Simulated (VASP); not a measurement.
# BiPt3 in VASP: further runs

The runs below take BiPt3 through single point, with PBE.

Program: VASP 6.6.1. These are calculated values, not measurements. Logs are shortened: lines on timing, memory, paths and dates and some standing lists are left out, and cuts for length are marked.

## (1) The cell of the first run

The structure is cubic, space group Pm-3m (No. 221). The conventional cell has a = 4.242 Å, b = 4.242 Å, c = 4.242 Å, α = 90.00°, β = 90.00°, γ = 90.00°. Within 3.9 Å of Bi (site symmetry m-3m) lie 12 Pt at 3.00 Å. Within 3.9 Å of Pt (site symmetry 4/mmm) lie 4 Bi at 3.00 Å and 8 Pt at 3.00 Å.

## (2) Single point, PBE

Input file INCAR:

```
ALGO = Fast ; EDIFF = 1E-6
ENCUT = 520 ; GGA = PE
ISIF = 2 ; ISMEAR = -1
LASPH = T ; LCHARG = T
LELF = T ; LREAL = F
LVHAR = T ; LWAVE = F
NBANDS = 30 ; NELM = 80
PREC = Accurate ; SIGMA = 0.05
```

Input file KPOINTS:

```
k-points
0
Gamma
  7 7 7
```

Input file POSCAR:

```
BiPt3
1.0
    4.2415867783      0.0000000000      0.0000000000
    0.0000000000      4.2415867783      0.0000000000
    0.0000000000      0.0000000000      4.2415867783
Bi Pt
1 3
Direct
    0.0000000000      0.0000000000      0.0000000000
    0.5000000000      0.5000000000      0.0000000000
    0.5000000000      0.0000000000      0.5000000000
    0.0000000000      0.5000000000      0.5000000000
```

Potentials or basis: VASP PAW PBE potentials, release 64 (Bi_d, Pt).

The run is started by

```
$ cat potpaw_PBE.64/Bi_d/POTCAR potpaw_PBE.64/Pt/POTCAR > POTCAR
$ mpirun -np 1 vasp_std > vasp.out
```

OUTCAR:

```text
EDIFF = 1E-6
   ENCUT = 520
   GGA = PE
   ISIF = 2
   ISMEAR = -1
   LASPH = T
   LREAL = F
   NELM = 80
   PREC = Accurate

 ion  position               nearest neighbor table
   1  0.000  0.000  0.000-   2 3.00   3 3.00   4 3.00   3 3.00   4 3.00   2 3.00   4 3.00   4 3.00
                             2 3.00   3 3.00   3 3.00   2 3.00
   2  0.500  0.500  0.000-   1 3.00   3 3.00   4 3.00   3 3.00   4 3.00   1 3.00   3 3.00   3 3.00
                             1 3.00   4 3.00   4 3.00   1 3.00
   3  0.500  0.000  0.500-   1 3.00   2 3.00   4 3.00   1 3.00   2 3.00   2 3.00   4 3.00   2 3.00
                             1 3.00   4 3.00   1 3.00   4 3.00
   4  0.000  0.500  0.500-   1 3.00   2 3.00   3 3.00   1 3.00   2 3.00   1 3.00   3 3.00   1 3.00
                             2 3.00   3 3.00   2 3.00   3 3.00

  LATTYP: Found a simple cubic cell.
 ALAT       =     4.2415867783

  Lattice vectors:

 A1 = (   4.2415867783,   0.0000000000,   0.0000000000)
 A2 = (   0.0000000000,   4.2415867783,   0.0000000000)
 A3 = (   0.0000000000,   0.0000000000,   4.2415867783)

Analysis of symmetry for initial positions (statically):
=====================================================================
 Subroutine PRICEL returns:
 Original cell was already a primitive cell.

 Routine SETGRP: Setting up the symmetry group for a
 simple cubic supercell.

 Subroutine GETGRP returns: Found 48 space group operations
 (whereof 48 operations were pure point group operations)
 out of a pool of 48 trial point group operations.

The static configuration has the point symmetry O_h .

Analysis of symmetry for dynamics (positions and initial velocities):
=====================================================================
 Subroutine PRICEL returns:
 Original cell was already a primitive cell.

 Routine SETGRP: Setting up the symmetry group for a
 simple cubic supercell.

 Subroutine GETGRP returns: Found 48 space group operations
 (whereof 48 operations were pure point group operations)
 out of a pool of 48 trial point group operations.

The dynamic configuration has the point symmetry O_h .

 Subroutine INISYM returns: Found 48 space group operations
 (whereof 48 operations are pure point group operations),
 and found     1 'primitive' translations

----------------------------------------------------------------------------------------

                                     Primitive cell

  volume of cell :      76.3106

  direct lattice vectors                    reciprocal lattice vectors
     4.241586778  0.000000000  0.000000000     0.235760825  0.000000000  0.000000000
     0.000000000  4.241586778  0.000000000     0.000000000  0.235760825  0.000000000
     0.000000000  0.000000000  4.241586778     0.000000000  0.000000000  0.235760825

  length of vectors
     4.241586778  4.241586778  4.241586778     0.235760825  0.235760825  0.235760825

  position of ions in fractional coordinates (direct lattice)
     0.000000000  0.000000000  0.000000000
     0.500000000  0.500000000  0.000000000
     0.500000000  0.000000000  0.500000000
     0.000000000  0.500000000  0.500000000

  ion indices of the primitive-cell ions
   primitive index   ion index
                 1           1
                 2           2
                 3           3
                 4           4

----------------------------------------------------------------------------------------

 KPOINTS: k-points

Automatic generation of k-mesh.
 Grid dimensions read from file:
 generate k-points for:    7    7    7

 Generating k-lattice:

  Cartesian coordinates                     Fractional coordinates (reciprocal lattice)
     0.033680118  0.000000000  0.000000000     0.142857143  0.000000000  0.000000000
     0.000000000  0.033680118  0.000000000     0.000000000  0.142857143  0.000000000
     0.000000000  0.000000000  0.033680118     0.000000000  0.000000000  0.142857143

  Length of vectors
     0.033680118  0.033680118  0.033680118

  Shift w.r.t. Gamma in fractional coordinates (k-lattice)
     0.000000000  0.000000000  0.000000000

 Subroutine IBZKPT returns following result:
 ===========================================

 Found     20 irreducible k-points:

 Following reciprocal coordinates:
            Coordinates               Weight
  0.000000  0.000000  0.000000      1.000000
  0.142857  0.000000  0.000000      6.000000
  0.285714  0.000000  0.000000      6.000000
  0.428571  0.000000  0.000000      6.000000
  0.142857  0.142857  0.000000     12.000000
  0.285714  0.142857  0.000000     24.000000
[... 12 lines left out ...]
  0.428571  0.428571  0.285714     24.000000
  0.428571  0.428571  0.428571      8.000000
   k-points           NKPTS =     20   k-points in BZ     NKDIM =     20   number of bands    NBANDS=     30
   number of dos      NEDOS =    301   number of ions     NIONS =      4
   total plane-waves  NPLWV =  32768
   dimension x,y,z NGX =    32 NGY =   32 NGZ =   32
   dimension x,y,z NGXF=    64 NGYF=   64 NGZF=   64
   ions per type =               1   3
   NGX,Y,Z   is equivalent  to a cutoff of  12.54, 12.54, 12.54 a.u.
   NGXF,Y,Z  is equivalent  to a cutoff of  25.08, 25.08, 25.08 a.u.
 SYSTEM =  unknown system
   PREC   = accura    normal or accurate (medium, high low for compatibility)
   ISTART =      0    job   : 0-new  1-cont  2-samecut
   ICHARG =      2    charge: 1-file 2-atom 10-const
   ISPIN  =      1    spin polarized calculation?
   LNONCOLLINEAR =      F non collinear calculations
   LSORBIT =      F    spin-orbit coupling
   LASPH  =      T    aspherical Exc in radial PAW
   ENCUT  =  520.0 eV  38.22 Ry    6.18 a.u.   7.89  7.89  7.89*2*pi/ulx,y,z
   NELM   =     80;   NELMIN=  2; NELMDL= -5     # of ELM steps
   EDIFF  = 0.1E-05   stopping-criterion for ELM
   LREAL  =      F    real-space projection
   EDIFFG = 0.1E-04   stopping-criterion for IOM
   NSW    =      0    number of steps for IOM
   IBRION =     -1    ionic relax: 0-MD 1-quasi-New 2-CG
   NFREE  =      0    steps in history (QN), initial steepest desc. (CG)
   ISIF   =      2    stress and relaxation
   ISYM   =      2    0-nonsym 1-usesym 2-fastsym
   POTIM  = 0.5000    time-step for ionic-motion
   TEBEG  =    0.0;   TEEND  =   0.0 temperature during run
   PSTRESS=    0.0 pullay stress
   NELECT =      45.0000    total number of electrons
   NUPDOWN=      -1.0000    fix difference up-down
   EMIN   =  10.00;   EMAX   =-10.00  energy-range for DOS
   EFERMI =   0.00;   METHOD = LEGACY
   ISMEAR =    -1;   SIGMA  =   0.05  broadening in eV -4-tet -1-fermi 0-gaus
   EFERMI_NEDOS =   21; number of points for ismear=-14 and -15
   IALGO  =     68    algorithm
   IMIX   =      4    mixing-type and parameters
     AMIX     =   0.40;   BMIX     =  1.00
     AMIX_MAG =   1.60;   BMIX_MAG =  1.00
  volume/ion in A,a.u.               =      19.08       128.74
  Fermi-wavevector in a.u.,A,eV,Ry     =   1.372832  2.594276 25.642451  1.884667
  Thomas-Fermi vector in A             =   2.498403
   LORBIT       =      0    0 simple, 1 ext, 2 COOP (PROOUT), +10 PAW based schemes
   GGA     = PE    functional components
   LHFCALC =     F    Hartree Fock is set to
   AEXX    =    0.0000 exact exchange contribution
   IVDW    =     0    specifies the selected vdW correction
   LEPSILON=     F    determine dielectric tensor
   LRPA    =     F    only Hartree local field effects (RPA)
 non-spin polarized calculation
 RMM-DIIS sequential band-by-band and
  energy-cutoff  :      520.00
  volume of cell :       76.31
 maximum number of plane-waves:      2103
 NGX is ok and might be reduce to    32
   NGX = 15   NGY = 15   NGZ = 15

 number of electron      45.0000020 magnetization

 Free energy of the ion-electron system (eV)
  ---------------------------------------------------
  ext. energy  EPLUGINS =         0.00000000
  ---------------------------------------------------
  free energy    TOTEN  =       -21.98995854 eV

  energy without entropy =      -21.95094610  energy(sigma->0) =      -21.97045232

 E-fermi :   9.6900     XC(G=0): -12.2834

 val. band max:        9.6810231118   @ k =   0.4286   0.4286   0.2857
 cond. band min:       9.7208936342   @ k =   0.4286   0.4286   0.2857
 fundamental gap:      0.0398705223
 Fermi energy:         9.6899832366

 k-point     1 :       0.0000    0.0000    0.0000
  band No.  band energies     occupation
      1     -13.5042      2.00000
      2     -13.5042      2.00000
      3     -13.4910      2.00000
      4     -13.4910      2.00000
      5     -13.4910      2.00000
      6      -3.1711      2.00000
[... 22 lines left out ...]
     29      16.3270      0.00000
     30      16.3270      0.00000

 k-point     2 :       0.1429    0.0000    0.0000
  band No.  band energies     occupation
      1     -13.5028      2.00000
      2     -13.4992      2.00000
      3     -13.4908      2.00000
      4     -13.4900      2.00000
      5     -13.4900      2.00000
      6      -3.0292      2.00000
[... 22 lines left out ...]
     29      16.3659      0.00000
     30      17.1213      0.00000

 k-point     3 :       0.2857    0.0000    0.0000
  band No.  band energies     occupation
      1     -13.4998      2.00000
      2     -13.4902      2.00000
      3     -13.4882      2.00000
      4     -13.4879      2.00000
      5     -13.4879      2.00000
      6      -2.6576      2.00000
[... 22 lines left out ...]
     29      15.7733      0.00000
     30      16.7914      0.00000

 k-point     4 :       0.4286    0.0000    0.0000
  band No.  band energies     occupation
      1     -13.4974      2.00000
      2     -13.4898      2.00000
      3     -13.4862      2.00000
      4     -13.4862      2.00000
      5     -13.4793      2.00000
      6      -2.2757      2.00000
[... 22 lines left out ...]
     29      15.8547      0.00000
     30      16.2431      0.00000

 k-point     5 :       0.1429    0.1429    0.0000
  band No.  band energies     occupation
      1     -13.5002      2.00000
      2     -13.4961      2.00000
      3     -13.4900      2.00000
      4     -13.4897      2.00000
      5     -13.4895      2.00000
      6      -2.8943      2.00000
[... 22 lines left out ...]
     29      16.5707      0.00000
     30      17.3290      0.00000
[... 394 lines left out ...]
     29      17.9229      0.00000
     30      18.0962      0.00000

 k-point    18 :       0.4286    0.2857    0.2857
  band No.  band energies     occupation
      1     -13.4953      2.00000
      2     -13.4949      2.00000
      3     -13.4927      2.00000
      4     -13.4780      2.00000
      5     -13.4702      2.00000
      6      -1.8692      2.00000
[... 22 lines left out ...]
     29      17.4743      0.00000
     30      18.6404      0.00000

 k-point    19 :       0.4286    0.4286    0.2857
  band No.  band energies     occupation
      1     -13.5000      2.00000
      2     -13.4953      2.00000
      3     -13.4952      2.00000
      4     -13.4749      2.00000
      5     -13.4667      2.00000
      6      -1.8076      2.00000
[... 22 lines left out ...]
     29      18.2643      0.00000
     30      20.1610      0.00000

 k-point    20 :       0.4286    0.4286    0.4286
  band No.  band energies     occupation
      1     -13.5003      2.00000
      2     -13.5003      2.00000
      3     -13.5002      2.00000
      4     -13.4679      2.00000
      5     -13.4679      2.00000
      6      -1.8204      2.00000
[... 22 lines left out ...]
     29      20.3042      0.00000
     30      20.3138      0.00000

------------------------ aborting loop because EDIFF is reached ----------------------------------------

  FORCE on cell =-STRESS in cart. coord.  units (eV):
  Direction    XX          YY          ZZ          XY          YZ          ZX
  --------------------------------------------------------------------------------------
  -------------------------------------------------------------------------------------
  Total       -3.2557620     -3.2557620     -3.2557620     -0.0000000      0.0000000      0.0000000
  in kB      -68.3562393    -68.3562393    -68.3562393     -0.0000000      0.0000000      0.0000000
  external PRESSURE =     -68.3562393 kB  Pullay stress =       0.0000000 kB

 VOLUME and BASIS-vectors are now :
 -----------------------------------------------------------------------------
  energy-cutoff  :      520.00
  volume of cell :       76.31
      direct lattice vectors                 reciprocal lattice vectors
     4.241586778  0.000000000  0.000000000     0.235760825  0.000000000  0.000000000
     0.000000000  4.241586778  0.000000000     0.000000000  0.235760825  0.000000000
     0.000000000  0.000000000  4.241586778     0.000000000  0.000000000  0.235760825

 POSITION                                       TOTAL-FORCE (eV/Angst)
 -----------------------------------------------------------------------------------
      0.00000      0.00000      0.00000         0.000000      0.000000      0.000000
      2.12079      2.12079      0.00000         0.000000      0.000000      0.000000
      2.12079      0.00000      2.12079         0.000000      0.000000      0.000000
      0.00000      2.12079      2.12079         0.000000      0.000000      0.000000
 -----------------------------------------------------------------------------------
    total drift:                                0.000000     -0.000000     -0.000000

  FREE ENERGIE OF THE ION-ELECTRON SYSTEM (eV)
  ---------------------------------------------------
  free  energy   TOTEN  =       -21.9899585364 eV

  energy  without entropy=      -21.9509460963  energy(sigma->0) =      -21.97045232
```

Wall time 17 s (1 thread of Intel Xeon 6975P-C (Granite Rapids), shared host); peak memory 0.2 GiB.

What came out:

* Free energy: -21.9900 eV
* Pressure: -6.8 GPa

Caveat: spin-orbit coupling is left out, which moves the levels of the heavy elements.

## (3) Single point, PBE

This run uses another cell than the first one, of 19.44 Å³/atom, 1.019 times its volume.

Input file INCAR:

```
PREC = Accurate
ENCUT = 520
EDIFF = 1E-6
ISMEAR = -1
SIGMA = 0.05
LREAL = False
LASPH = True
NELM = 100
ALGO = Normal
ISIF = 2
LWAVE = False
LCHARG = True
GGA = PE
LELF = True
LVHAR = True
NBANDS = 30
```

Input file KPOINTS:

```
regular mesh
0
Gamma
  7 7 7
```

Input file POSCAR:

```
BiPt3
1.0
    4.2686039830      0.0000000000      0.0000000000
    0.0000000000      4.2686039830      0.0000000000
    0.0000000000      0.0000000000      4.2686039830
Bi Pt
1 3
Direct
    0.0000000000      0.0000000000      0.0000000000
    0.5000000000      0.5000000000      0.0000000000
    0.5000000000      0.0000000000      0.5000000000
    0.0000000000      0.5000000000      0.5000000000
```

Potentials or basis: VASP PAW PBE potentials, release 64 (Bi_d, Pt).

The run is started by

```
$ cat potpaw_PBE.64/Bi_d/POTCAR potpaw_PBE.64/Pt/POTCAR > POTCAR
$ mpirun -np 1 vasp_std > vasp.out
```

Run time: 14 s. Hardware: 1 thread of Intel Xeon 6975P-C (Granite Rapids), shared host; peak memory 0.19 GiB.

It converged, with:

```yaml
Free_energy: -21.9178 eV
Pressure: -9.1 GPa
```

Levels at points of the mesh, in eV from the Fermi level:
| k point | band 18 | band 19 | band 20 | band 21 | band 22 | band 23 | band 24 | band 25 | band 26 | band 27 |
| --- | --- | --- | --- | --- | --- | --- | --- | --- | --- | --- |
| (0.00, 0.00, 0.00) | -1.66 | -1.12 | -1.12 | -1.00 | -0.51 | -0.10 | -0.10 | -0.10 | 4.76 | 4.76 |

Caveat: spin-orbit coupling is left out, which moves the levels of the heavy elements.

(Part 1 of 2 ends here.)
